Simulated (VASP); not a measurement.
A run of VASP 6.6.1 is set up as follows.

File INCAR:

```
SYSTEM = LiBr
ALGO     = Normal         ! electronic algorithm
EDIFF    = 1E-6           ! SCF threshold, eV
ENCUT    = 750            ! plane-wave cutoff, eV
GGA      = PE             ! functional
GGA_COMPAT= .False.      
ISIF     = 2              ! what is computed and relaxed
ISMEAR   = 0              ! smearing method
LASPH    = .True.         ! aspherical terms in the spheres
LCHARG   = .False.        ! write CHGCAR
LREAL    = .False.        ! projectors in reciprocal space
LWAVE    = .False.        ! write WAVECAR
NBANDS   = 12             ! bands
NELM     = 120            ! most SCF steps
PREC     = Accurate       ! precision mode
SIGMA    = 0.01           ! smearing width, eV
```

The input KPOINTS:

```
k-points
0
Gamma
  3 3 3
  0 0 0
```

POSCAR

```
LiBr
1.0
    0.0000000000      2.6644742200      2.6644742200
    2.6644742200      0.0000000000      2.6644742200
    2.6644742200      2.6644742200      0.0000000000
Li Br
1 1
Direct
    0.0000000000      0.0000000000      0.0000000000
    0.5000000000      0.5000000000      0.5000000000
```

Potentials or basis: VASP PAW PBE potentials, release 64 (Li_sv, Br).

The run is started by

```console
$ cat potpaw_PBE.64/Li_sv/POTCAR potpaw_PBE.64/Br/POTCAR > POTCAR
$ mpirun -np 1 vasp_std > vasp.out
```

Predict the pressure.

4.3 GPa.

What does it give for the band gap on the k mesh?

5.37 eV, direct.

Caveat: the k points lie up to 0.68 Å⁻¹ apart. PBE gaps usually lie below the measured ones, often by a third to a half.

Time and hardware: the PBE single point behind this (2 atoms in its input) needed 9.6 s of wall time on one MPI rank of Intel Xeon 8259CL. The host was shared with other jobs.
